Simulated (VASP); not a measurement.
A run of VASP 6.6.1 is set up as follows.

Contents of POSCAR:

```
MnO
1.0
    0.0000000000      2.0592885189      2.0592885189
    2.0592885189      0.0000000000      2.0592885189
    2.0592885189      2.0592885189      0.0000000000
Mn O
1 1
Direct
    0.0000000000      0.0000000000      0.0000000000
    0.5000000000      0.5000000000      0.5000000000
```

Contents of INCAR.step1:

```
SYSTEM = MnO
  PREC = Accurate
  ENCUT = 520
  ISMEAR = -1
  SIGMA = 0.1
  LREAL = .False.
  LASPH = .True.
  NELM = 100
  NBANDS = 16
  GGA = PE
  ALGO = Normal
  EDIFF = 1E-4
  LWAVE = .True.
  LCHARG = .False.
```

The input INCAR.step2:

```
SYSTEM = MnO
  PREC = Accurate
  ENCUT = 520
  EDIFF = 1E-7
  ISMEAR = -1
  SIGMA = 0.1
  LREAL = .False.
  LASPH = .True.
  NELM = 100
  ALGO = Normal
  ISIF = 2
  LWAVE = .False.
  LCHARG = .False.
  METAGGA = R2SCAN
  LMIXTAU = .True.
  NBANDS = 16
  ISTART = 1
```

File KPOINTS:

```
Automatic mesh
0
Gamma
  14 14 14
  0 0 0
```

Potentials or basis: VASP PAW PBE potentials, release 64 (Mn_pv, O).

The run is started by

```sh
$ cat potpaw_PBE.64/Mn_pv/POTCAR potpaw_PBE.64/O/POTCAR > POTCAR
$ cp INCAR.step1 INCAR
$ mpirun -np 1 vasp_std > vasp.out
$ cp INCAR.step2 INCAR
$ mpirun -np 1 vasp_std > vasp.out
```

Estimate the band gap on the k mesh.

zero (an odd number of electrons rules out a gap without spin polarisation).

Predict the pressure.

-2.6 GPa.

Caveat: the PAW data sets were made with another functional, which shifts forces and pressure a little; an odd number of electrons without spin polarisation forces a metal; a magnetic or distorted state may lie lower; the run has no spin polarisation; semilocal functionals often make such compounds metallic where correlation or magnetic order opens a gap, which also shifts bond lengths. With open d or f shells a metallic result of r2SCAN can be an artefact of self-interaction; +U or a hybrid may open a gap.

Cost: the r2SCAN single point behind this (2 atoms in its input) needed 2.4 min of wall time on one MPI rank of Intel Xeon 8259CL. The host was shared with other jobs.
